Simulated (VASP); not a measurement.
# Ce3GaI3 (Pm-3m) in VASP: settings compared, part 2 of 2

VASP 6.6.1. The steps go on from the part before.

**3. Single point, r2SCAN**

File POSCAR:

```
Ce3GaI3
1.0
    6.3973890000      0.0000000000      0.0000000000
    0.0000000000      6.3973890000      0.0000000000
    0.0000000000      0.0000000000      6.3973890000
Ce Ga I
3 1 3
Direct
    0.5000000000      0.5000000000      0.0000000000
    0.0000000000      0.5000000000      0.5000000000
    0.5000000000      0.0000000000      0.5000000000
    0.5000000000      0.5000000000      0.5000000000
    0.5000000000      0.0000000000      0.0000000000
    0.0000000000      0.5000000000      0.0000000000
    0.0000000000      0.0000000000      0.5000000000
```

File INCAR.step1:

```
  PREC = Accurate
  ENCUT = 520
  ISMEAR = 0
  SIGMA = 0.0481
  LREAL = F
  LASPH = T
  NELM = 100
  NBANDS = 44
  GGA = PE
  ALGO = Normal
  EDIFF = 1E-4
  LWAVE = T
  LCHARG = F
```

File INCAR.step2:

```
  PREC = Accurate
  ENCUT = 520
  EDIFF = 1E-6
  ISMEAR = 0
  SIGMA = 0.0481
  LREAL = F
  LASPH = T
  NELM = 100
  ALGO = Normal
  ISIF = 2
  LWAVE = F
  LCHARG = F
  METAGGA = R2SCAN
  LMIXTAU = T
  NBANDS = 44
  ISTART = 1
```

File KPOINTS:

```
regular mesh
0
Gamma
  3 3 3
```

Potentials or basis: VASP PAW PBE potentials, release 64 (Ce, Ga_d, I).

On the command line:

```sh
$ cat potpaw_PBE.64/Ce/POTCAR potpaw_PBE.64/Ga_d/POTCAR potpaw_PBE.64/I/POTCAR > POTCAR
$ cp INCAR.step1 INCAR
$ mpirun -np 1 vasp_std > vasp.out
$ cp INCAR.step2 INCAR
$ mpirun -np 1 vasp_std > vasp.out
```

OUTCAR:

```text
PREC = Accurate
   ENCUT = 520
   EDIFF = 1E-6
   ISMEAR = 0
   LREAL = F
   LASPH = T
   NELM = 100
   ISIF = 2
   METAGGA = R2SCAN
   ISTART = 1

 ion  position               nearest neighbor table
   1  0.500  0.500  0.000-   5 3.20   6 3.20   5 3.20   6 3.20
   2  0.000  0.500  0.500-   6 3.20   7 3.20   6 3.20   7 3.20
   3  0.500  0.000  0.500-   5 3.20   7 3.20   5 3.20   7 3.20
   4  0.500  0.500  0.500-
   5  0.500  0.000  0.000-   1 3.20   3 3.20   3 3.20   1 3.20
   6  0.000  0.500  0.000-   1 3.20   2 3.20   2 3.20   1 3.20
   7  0.000  0.000  0.500-   2 3.20   3 3.20   2 3.20   3 3.20
[... 375 lines left out ...]
  Total       -3.8747178     -3.8747178     -3.8747178      0.0000000      0.0000000     -0.0000000
  in kB      -23.7105914    -23.7105914    -23.7105914      0.0000000      0.0000000     -0.0000000
  external PRESSURE =     -23.7105914 kB  Pullay stress =       0.0000000 kB

 VOLUME and BASIS-vectors are now :
 -----------------------------------------------------------------------------
  energy-cutoff  :      520.00
  volume of cell :      261.82
      direct lattice vectors                 reciprocal lattice vectors
     6.397389000  0.000000000  0.000000000     0.156313771  0.000000000  0.000000000
     0.000000000  6.397389000  0.000000000     0.000000000  0.156313771  0.000000000
     0.000000000  0.000000000  6.397389000     0.000000000  0.000000000  0.156313771

 POSITION                                       TOTAL-FORCE (eV/Angst)
 -----------------------------------------------------------------------------------
      3.19869      3.19869      0.00000         0.000000      0.000000      0.000000
      0.00000      3.19869      3.19869         0.000000      0.000000      0.000000
      3.19869      0.00000      3.19869         0.000000      0.000000      0.000000
      3.19869      3.19869      3.19869         0.000000      0.000000      0.000000
      3.19869      0.00000      0.00000         0.000000      0.000000      0.000000
      0.00000      3.19869      0.00000         0.000000      0.000000      0.000000
      0.00000      0.00000      3.19869         0.000000      0.000000      0.000000
 -----------------------------------------------------------------------------------
    total drift:                                0.000000     -0.000000     -0.000000

  FREE ENERGIE OF THE ION-ELECTRON SYSTEM (eV)
  ---------------------------------------------------
  free  energy   TOTEN  =      -184.1770119603 eV

  energy  without entropy=     -184.1360608645  energy(sigma->0) =     -184.15653641
```

OSZICAR.step1:

```text
N       E                     dE             d eps       ncg     rms          rms(c)
DAV:   1     0.742110168621E+03    0.74211E+03   -0.28273E+04   360   0.174E+03
DAV:   2     0.166449792930E+03   -0.57566E+03   -0.55040E+03   460   0.380E+02
DAV:   3    -0.157769835931E+02   -0.18223E+03   -0.17893E+03   468   0.198E+02
DAV:   4    -0.308841887174E+02   -0.15107E+02   -0.14836E+02   528   0.654E+01
DAV:   5    -0.321592902538E+02   -0.12751E+01   -0.12609E+01   632   0.166E+01    0.760E+00
DAV:   6    -0.312888957451E+02    0.87039E+00   -0.10361E+01   624   0.118E+01    0.646E+00
DAV:   7    -0.311092286430E+02    0.17967E+00   -0.59553E+00   580   0.787E+00    0.371E+00
DAV:   8    -0.310729151299E+02    0.36314E-01   -0.38283E+00   592   0.679E+00    0.320E+00
DAV:   9    -0.309261160792E+02    0.14680E+00   -0.73641E-01   580   0.314E+00    0.120E+00
DAV:  10    -0.309617320651E+02   -0.35616E-01   -0.54767E-01   648   0.153E+00    0.226E+00
DAV:  11    -0.309296242431E+02    0.32108E-01   -0.31885E-01   640   0.127E+00    0.360E-01
DAV:  12    -0.309311170754E+02   -0.14928E-02   -0.49895E-02   656   0.504E-01    0.484E-01
DAV:  13    -0.309367758073E+02   -0.56587E-02   -0.86627E-02   632   0.591E-01    0.939E-01
DAV:  14    -0.309294159872E+02    0.73598E-02   -0.45068E-02   592   0.437E-01    0.149E-01
DAV:  15    -0.309294912240E+02   -0.75237E-04   -0.43120E-03   480   0.187E-01    0.114E-01
DAV:  16    -0.309293996281E+02    0.91596E-04   -0.12054E-03   360   0.102E-01    0.428E-02
DAV:  17    -0.309294276773E+02   -0.28049E-04   -0.27090E-04   320   0.595E-02
   1 F= -.30929428E+02 E0= -.30893458E+02  d E =-.719396E-01
```

Run time: 25 min. Hardware: 1 thread of Intel Xeon 8259CL, shared host; peak memory 0.39 GiB.

What came out:

| Quantity | Value |
| --- | --- |
| Free energy | -184.1770 eV |
| Pressure | -2.4 GPa |
| Band gap on the k mesh | zero (bands 35 and 36 overlap by 0.16 eV) |

Levels at points of the mesh, in eV from the Fermi level:
```csv
k point,band 33,band 34,band 35,band 36,band 37,band 38
"(0.00, 0.00, 0.00)",-0.83,-0.16,-0.16,-0.16,0.01,0.17
```

Caveat: the PAW data sets were made with another functional, which shifts forces and pressure a little; spin-orbit coupling is left out, which moves the levels of the heavy elements; the run has no spin polarisation; semilocal functionals describe open f shells poorly, which spoils levels, moments and volumes.

**4. Single point, r2SCAN**

POSCAR is that of step 3.

File INCAR.step1:

```
PREC = Accurate ; ENCUT = 520
ISMEAR = 0 ; SIGMA = 0.0481
LREAL = F ; LASPH = T
NELM = 100 ; NBANDS = 44
GGA = PE ; ALGO = Normal
EDIFF = 1E-4 ; LWAVE = T
LCHARG = F
```

File INCAR.step2:

```
PREC = Accurate ; ENCUT = 520
EDIFF = 1E-6 ; ISMEAR = 0
SIGMA = 0.0481 ; LREAL = F
LASPH = T ; NELM = 100
ALGO = Normal ; ISIF = 2
LWAVE = F ; LCHARG = F
METAGGA = R2SCAN ; LMIXTAU = T
NBANDS = 44 ; ISTART = 1
```

File KPOINTS:

```
Automatic mesh
0
Gamma
  3 3 3
  0.5 0.5 0.5
```

On the command line:

```sh
$ cat potpaw_PBE.64/Ce/POTCAR potpaw_PBE.64/Ga_d/POTCAR potpaw_PBE.64/I/POTCAR > POTCAR
$ cp INCAR.step1 INCAR
$ mpirun -np 1 vasp_std > vasp.out
$ cp INCAR.step2 INCAR
$ mpirun -np 1 vasp_std > vasp.out
```

It took 24 min on 1 thread of Intel Xeon 8259CL, shared host; peak memory 0.4 GiB.

The run converged. Its results:

| Quantity | Value |
| --- | --- |
| Free energy | -184.1394 eV |
| Pressure | -2.6 GPa |
| Band gap on the k mesh | zero (bands 35 and 36 overlap by 0.01 eV) |

Levels at points of the mesh, in eV from the Fermi level:
| k point | band 32 | band 33 | band 34 | band 35 | band 36 | band 37 | band 38 | band 39 |
| --- | --- | --- | --- | --- | --- | --- | --- | --- |
| (0.50, 0.50, 0.50) | -1.47 | -1.47 | -0.03 | -0.03 | -0.03 | 0.08 | 0.08 | 0.08 |

Caveat: the PAW data sets were made with another functional, which shifts forces and pressure a little; spin-orbit coupling is left out, which moves the levels of the heavy elements; the run has no spin polarisation; semilocal functionals describe open f shells poorly, which spoils levels, moments and volumes.

**5. Single point, r2SCAN+U**

POSCAR is that of step 4.

File INCAR.step1:

```
ALGO     = Normal         # electronic algorithm
EDIFF    = 1E-4           # SCF threshold, eV
ENCUT    = 520            # plane-wave cutoff, eV
GGA      = PE             # functional
ISMEAR   = 0              # smearing method
LASPH    = True           # aspherical terms in the spheres
LCHARG   = False          # write CHGCAR
LDAU     = True           # DFT+U
LDAUJ    = 0 0 0        
LDAUL    = 3 -1 -1        # shell
LDAUTYPE = 2            
LDAUU    = 2 0 0          # U, eV
LMAXMIX  = 6              # l up to which the mixer works
LREAL    = False          # projectors in reciprocal space
LWAVE    = True           # write WAVECAR
NBANDS   = 44             # bands
NELM     = 150            # most SCF steps
PREC     = Accurate       # precision mode
SIGMA    = 0.0481         # smearing width, eV
```

File INCAR.step2:

```
ALGO     = Normal         # electronic algorithm
EDIFF    = 1E-7           # SCF threshold, eV
ENCUT    = 520            # plane-wave cutoff, eV
ISIF     = 2              # what is computed and relaxed
ISMEAR   = 0              # smearing method
ISTART   = 1            
LASPH    = True           # aspherical terms in the spheres
LCHARG   = False          # write CHGCAR
LDAU     = True           # DFT+U
LDAUJ    = 0 0 0        
LDAUL    = 3 -1 -1        # shell
LDAUPRINT= 1            
LDAUTYPE = 2            
LDAUU    = 2 0 0          # U, eV
LMAXMIX  = 6              # l up to which the mixer works
LMIXTAU  = True         
LREAL    = False          # projectors in reciprocal space
LWAVE    = False          # write WAVECAR
METAGGA  = R2SCAN         # meta-GGA
NBANDS   = 44             # bands
NELM     = 150            # most SCF steps
PREC     = Accurate       # precision mode
SIGMA    = 0.0481         # smearing width, eV
```

File KPOINTS:

```
k-points
0
Gamma
  3 3 3
```

On the command line:

```sh
$ cat potpaw_PBE.64/Ce/POTCAR potpaw_PBE.64/Ga_d/POTCAR potpaw_PBE.64/I/POTCAR > POTCAR
$ cp INCAR.step1 INCAR
$ mpirun -np 1 vasp_std > vasp.out
$ cp INCAR.step2 INCAR
$ mpirun -np 1 vasp_std > vasp.out
```

Wall time 22 min (1 thread of Intel Xeon 8259CL, shared host); peak memory 0.39 GiB.

The run converged. Its results:

- Free energy: -181.6007 eV
- Pressure: -2.5 GPa
- Band gap on the k mesh: zero (bands 35 and 36 overlap by 0.17 eV)

Levels at points of the mesh, in eV from the Fermi level:
| k point | band 34 | band 35 | band 36 | band 37 | band 38 | band 39 |
| --- | --- | --- | --- | --- | --- | --- |
| (0.00, 0.00, 0.00) | -0.18 | -0.18 | -0.18 | 0.19 | 0.19 | 0.19 |

Eigenvalues of the final occupation matrices:
```
    site  spin  trace                         eigenvalues
site 1 f     1   0.52  0.01 0.01 0.01 0.01 0.01 0.24 0.24
site 1 f     2   0.52  0.01 0.01 0.01 0.01 0.01 0.24 0.24
site 2 f     1   0.52  0.01 0.01 0.01 0.01 0.01 0.24 0.24
site 2 f     2   0.52  0.01 0.01 0.01 0.01 0.01 0.24 0.24
site 3 f     1   0.52  0.01 0.01 0.01 0.01 0.01 0.24 0.24
site 3 f     2   0.52  0.01 0.01 0.01 0.01 0.01 0.24 0.24
```

Caveat: the PAW data sets were made with another functional, which shifts forces and pressure a little; spin-orbit coupling is left out, which moves the levels of the heavy elements; the run has no spin polarisation; U without spin polarisation on a metal has little footing.

**6. Overview**

```tsv
level	U	k mesh	gap on the mesh (eV)	pressure (GPa)
revPBE	-	3 × 3 × 3	none	-1.2
r2SCAN	-	3 × 3 × 3	none	-2.4
r2SCAN	-	3 × 3 × 3, shifted	none	-2.6
r2SCAN+U	Ce f U = 2.0 eV	3 × 3 × 3	none	-2.5
```

Alike in all rows: task single point; potentials or basis VASP PAW PBE potentials, release 64 (Ce, Ga_d, I); no spin polarisation; cell as given; cutoff (eV) 520; smearing gaussian 0.0481 eV.

The pressure there spans -2.6 GPa (r2SCAN) to -1.2 GPa (revPBE); a positive pressure means that this level wants a larger cell, a negative one a smaller.

Caveats: the PAW data sets were made with another functional, which shifts forces and pressure a little; spin-orbit coupling is left out, which moves the levels of the heavy elements; the run has no spin polarisation; semilocal functionals describe open f shells poorly, which spoils levels, moments and volumes (at least some runs); U without spin polarisation on a metal has little footing (at least some runs).

Total energies depend on the potentials used, so only differences within one code and one set of settings carry meaning.
